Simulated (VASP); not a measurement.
The system is KTaO2.

```
CELL_PARAMETERS angstrom
3.88067 0.00000 0.00000
0.00000 3.88067 0.00000
0.00000 0.00000 5.47624
ATOMIC_POSITIONS crystal
K 0.50000 0.50000 0.00000
Ta 0.00000 0.00000 0.50000
O 0.50000 0.00000 0.76848
O 0.00000 0.50000 0.23153
```

The cell was generated, and may not be a known phase.

```yaml
Program: VASP 6.6.1
Task: relaxation of cell and atoms
Functional: PBE
Potentials_or_basis: VASP PAW PBE potentials, release 64 (K_sv, Ta_pv, O)
Cutoff: 600 eV
k_mesh: 4 × 4 × 4
Occupations: gaussian, width 0.1 eV
Spin: collinear spin
Starting_moments: "[0.0, 1.0, 0.0, 0.0] μB"
```

At the start: pressure -11.4 GPa; volume 20.62 Å³/atom.

Question: How do energy, volume and symmetry change on relaxing?

Answer: Over 16 steps the energy falls by 1576.2 meV/atom and the volume is 19.76 Å³/atom (-4.1 %); space group P-4m2 (No. 115, to 0.1 Å) before and after; moment 0.00 μB per cell.

Step by step:
| step | energy change (eV) | largest force (eV/Å) | pressure (GPa) | volume (Å³) |
| --- | --- | --- | --- | --- |
| 1 | 0.0000 | 5.1491 | -11.39 | 82.47 |
| 2 | -3.1312 | 4.5508 | 1.20 | 66.17 |
| 3 | -3.4098 | 2.2564 | 34.47 | 55.90 |
| 4 | -3.6288 | 3.3291 | 17.64 | 59.84 |
| 5 | -5.2778 | 0.4647 | 13.52 | 65.79 |
| 6 | -5.6851 | 0.3112 | 14.24 | 69.13 |
| 7 | -5.7511 | 1.5215 | 15.98 | 76.11 |
| 8 | -4.7241 | 0.2156 | -14.88 | 107.01 |
| 9 | -6.1841 | 0.4934 | -0.70 | 85.96 |
| 10 | -6.1869 | 0.5441 | 0.15 | 85.30 |
| 11 | -6.1869 | 0.5592 | 0.39 | 85.11 |
| 12 | -6.2373 | 0.4438 | 0.18 | 83.60 |
| 13 | -6.3047 | 0.0387 | -0.28 | 79.10 |
| 14 | -6.3048 | 0.0161 | -0.27 | 79.27 |
| 15 | -6.3042 | 0.0274 | 0.57 | 78.60 |
| 16 | -6.3050 | 0.0022 | 0.00 | 79.06 |

Final structure:
```
CELL_PARAMETERS angstrom
3.83841 0.00000 0.00000
0.00000 3.83841 0.00000
0.00000 0.00000 5.36597
ATOMIC_POSITIONS crystal
K 0.50000 0.50000 0.00000
Ta 0.00000 0.00000 0.50000
O 0.50000 0.00000 0.57033
O 0.00000 0.50000 0.42967
```

Timing: the PBE cell relaxation behind this (4 atoms in its input) took 15 min on one MPI rank of Intel Xeon 8481C. Command: `mpirun -np 1 vasp_std > vasp.out`. The host was shared with other jobs.
